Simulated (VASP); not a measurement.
A run of VASP 6.6.1 is set up as follows.

The input POSCAR:

```
Ca3Mg13O16
1.0
    8.6833680000      0.0000000000      0.0000000000
    0.0000000000      8.6833680000      0.0000000000
    0.0000000000      0.0000000000      8.6833680000
O Mg Ca
32 26 6
Direct
    0.2408520000      0.0027500000      0.9999140000
    0.2508690000      0.0010970000      0.4999450000
    0.2605940000      0.4978330000      0.0000550000
    0.2619540000      0.4994530000      0.5007190000
    0.7603990000      0.0121330000      0.9994890000
    0.7487000000      0.0024680000      0.4996590000
    0.7374920000      0.4881320000      0.0003990000
    0.7363450000      0.4973840000      0.5000460000
    0.0029600000      0.2397020000      0.0143870000
    0.0006890000      0.2381370000      0.4875400000
    0.0125780000      0.7623160000      0.0143070000
    0.0029410000      0.7632520000      0.4878800000
    0.4975340000      0.2593120000      0.0038470000
    0.4987520000      0.2495270000      0.4974460000
    0.4886580000      0.7396290000      0.0041140000
    0.4973770000      0.7506580000      0.4974870000
    0.9998290000      0.0004600000      0.2524300000
    0.9993140000      0.0005610000      0.7462440000
    0.9990170000      0.5009920000      0.2508800000
    0.9959080000      0.5007810000      0.7507530000
    0.4998020000      0.0000930000      0.2612780000
    0.4996240000      0.0001580000      0.7379120000
    0.4993850000      0.4999960000      0.2529000000
    0.4997370000      0.5001670000      0.7477890000
    0.2527630000      0.2503110000      0.2513660000
    0.2626530000      0.2505290000      0.7494030000
    0.2528080000      0.7502970000      0.2528760000
    0.2625890000      0.7500650000      0.7479070000
    0.7465540000      0.2499850000      0.2525610000
    0.7358420000      0.2499300000      0.7471210000
    0.7466730000      0.7502980000      0.2617210000
    0.7358730000      0.7506400000      0.7376940000
    0.0025430000      0.0029990000      0.0073950000
    0.0004310000      0.0008580000      0.4950800000
    0.4988680000      0.0007960000      0.4990450000
    0.4975010000      0.4977630000      0.0016680000
    0.4989640000      0.4995670000      0.4990190000
    0.2534120000      0.2501300000      0.0044140000
    0.2557190000      0.2474780000      0.4969520000
    0.2525960000      0.7504560000      0.0045650000
    0.2554950000      0.7535300000      0.4970590000
    0.7452050000      0.2501440000      0.0046730000
    0.7426590000      0.2475460000      0.4969100000
    0.7423460000      0.7537130000      0.4977340000
    0.2484170000      0.0008500000      0.2538200000
    0.2532680000      0.0009370000      0.7461710000
    0.2560350000      0.4998570000      0.2514190000
    0.2623010000      0.4999230000      0.7499390000
    0.7515520000      0.0032620000      0.2568430000
    0.7460470000      0.0038670000      0.7426660000
    0.7429900000      0.4970210000      0.2542960000
    0.7376230000      0.4963510000      0.7463210000
    0.0003620000      0.2449730000      0.2512320000
    0.0036790000      0.7560280000      0.2531080000
    0.4989820000      0.2522600000      0.2533570000
    0.4990820000      0.2522680000      0.7460270000
    0.4970100000      0.7478480000      0.2558760000
    0.4977040000      0.7479340000      0.7424490000
    0.0015840000      0.4982010000      0.0037920000
    0.9995390000      0.5003710000      0.4977750000
    0.4982640000      0.0015690000      0.0000770000
    0.7479360000      0.7500710000      0.0022730000
    0.9996540000      0.2475910000      0.7507390000
    0.0019920000      0.7535790000      0.7482500000
```

INCAR.step1

```
SYSTEM = Ca3Mg13O16
ALGO = Normal
EDIFF = 1E-4
ENCUT = 520
GGA = PE
ISMEAR = -1
ISYM = 0
LASPH = .TRUE.
LCHARG = .FALSE.
LREAL = Auto
LWAVE = .TRUE.
NBANDS = 190
NELM = 60
PREC = Accurate
SIGMA = 0.05
```

INCAR.step2

```
SYSTEM = Ca3Mg13O16
ALGO = Normal
EDIFF = 1E-7
ENCUT = 520
ISIF = 2
ISMEAR = -1
ISTART = 1
ISYM = 0
LASPH = .TRUE.
LCHARG = .TRUE.
LELF = .TRUE.
LMIXTAU = .TRUE.
LREAL = Auto
LVHAR = .TRUE.
LWAVE = .FALSE.
METAGGA = R2SCAN
NBANDS = 190
NELM = 60
PREC = Accurate
SIGMA = 0.05
```

File KPOINTS:

```
Automatic mesh
0
Gamma
  1 1 1
  0.25 0.25 0.25
```

Potentials or basis: VASP PAW PBE potentials, release 64 (O, Mg, Ca_sv).

Run with:

```console
$ cat potpaw_PBE.64/O/POTCAR potpaw_PBE.64/Mg/POTCAR potpaw_PBE.64/Ca_sv/POTCAR > POTCAR
$ cp INCAR.step1 INCAR
$ mpirun -np 1 vasp_std > vasp.out
$ cp INCAR.step2 INCAR
$ mpirun -np 1 vasp_std > vasp.out
```

Q: What does it give for the band gap on the k mesh?

A: 6.11 eV.

Q: What does it give for the pressure?

A: -0.5 GPa.

Stress tensor (GPa, compression positive):
```
-1.13  0.28  0.14
 0.28 -0.20  0.00
 0.14  0.00 -0.19
```

Caveat: the PAW data sets were made with another functional, which shifts forces and pressure a little; a shifted mesh leaves out Γ, where band edges can lie. A k mesh can miss the band edges.

Time and hardware: the r2SCAN single point behind this (64 atoms in its input) took 98 min of wall time on one MPI rank of AMD EPYC 9755. The host was shared, so the time is rough.
